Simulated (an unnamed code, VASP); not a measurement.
**SnO: VASP beside the unnamed code**

The input INCAR:

```
SYSTEM = SnO
PREC = Accurate ; ENCUT = 600
EDIFF = 1E-7 ; ISMEAR = -1
SIGMA = 0.15 ; LREAL = .FALSE.
LASPH = .TRUE. ; NELM = 120
ALGO = Normal ; ISIF = 3
LWAVE = .FALSE. ; LCHARG = .FALSE.
GGA = PE ; IVDW = 12
IBRION = 2 ; NSW = 80
EDIFFG = -0.001 ; GGA_COMPAT = .FALSE.
NELMIN = 4
```

File KPOINTS:

```
regular mesh
0
G
  12 12 10
  0 0 0
```

POSCAR

```
SnO
1.0
    3.8365550881      0.0000000000      0.0000000000
    0.0000000000      3.8365550881      0.0000000000
    0.0000000000      0.0000000000      4.7594503779
Sn O
2 2
Direct
    0.5000000000      0.0000000000      0.2434679922
    0.0000000000      0.5000000000      0.7565320078
    0.0000000000      0.0000000000      0.0000000000
    0.5000000000      0.5000000000      0.0000000000
```

Input for the unnamed code:

```yaml
crystal:
  lattice:
    - [3.8365550881, 0.0, 0.0]
    - [0.0, 3.8365550881, 0.0]
    - [0.0, 0.0, 4.7594503779]
  atoms:
    - { symbol: Sn, position: [0.5, 0.0, 0.2434679922] }
    - { symbol: Sn, position: [0.0, 0.5, 0.7565320078] }
    - { symbol: O, position: [0.0, 0.0, 0.0] }
    - { symbol: O, position: [0.5, 0.5, 0.0] }
basis:
  ecutwfc: 420
kpoints:
  mp_grid: { grid: [12, 12, 10] }
hamiltonian:
  xc: pbe
  dispersion: d3bj
scf:
  occupations: { method: fermi_dirac, width: 0.15 }
output:
  forces: true
  stress: true
  eigenvalues: true
relax:
  adjacent_minimum: "off"
  f_tol: 0.001
  max_steps: 60
  cell: { stress_tol: 0.01 }
```

Alike in both runs: task relaxation of cell and atoms; functional PBE; dispersion D3(BJ); k mesh 12 × 12 × 10; occupations fermi-dirac, width 0.15 eV; no spin polarisation.

|  | VASP | unnamed code |
| --- | --- | --- |
| version | VASP 6.6.1 | unnamed code |
| potentials or method | VASP PAW PBE potentials, release 64 (Sn_d, O) | scalar-relativistic, plane waves, PAW |
| plane-wave cutoff (eV) | 600 | 420 |
| valence electrons in the cell | 40 | 40 |

VASP gave:

* gap on the k mesh at the Fermi level, each at its own relaxed structure (eV): none
* relaxed volume (Å³/atom): 17.36
* relaxed length of the cell vector where the two differ most in proportion (Å): 4.728

Q: Estimate the unnamed code's values.

A: gap on the k mesh at the Fermi level, each at its own relaxed structure (eV): none; relaxed volume (Å³/atom): 17.44; relaxed length of the cell vector where the two differ most in proportion (Å): 4.748.

A gap of «none» marks a metal or a gap that the smearing closes.

Time and hardware:

- unnamed code: 65 s of wall time on 2 threads of an Arm Neoverse V1, started by `dft run input.yaml --threads 2 --pin off --max-ram 5120MiB --backend cpu --events-out ev --progress --plain --runs-dir out`.

Each run was timed once on a shared host, so it is rough. The unnamed code's time covers its whole relaxation, of 7 steps. The unnamed code was a development build.
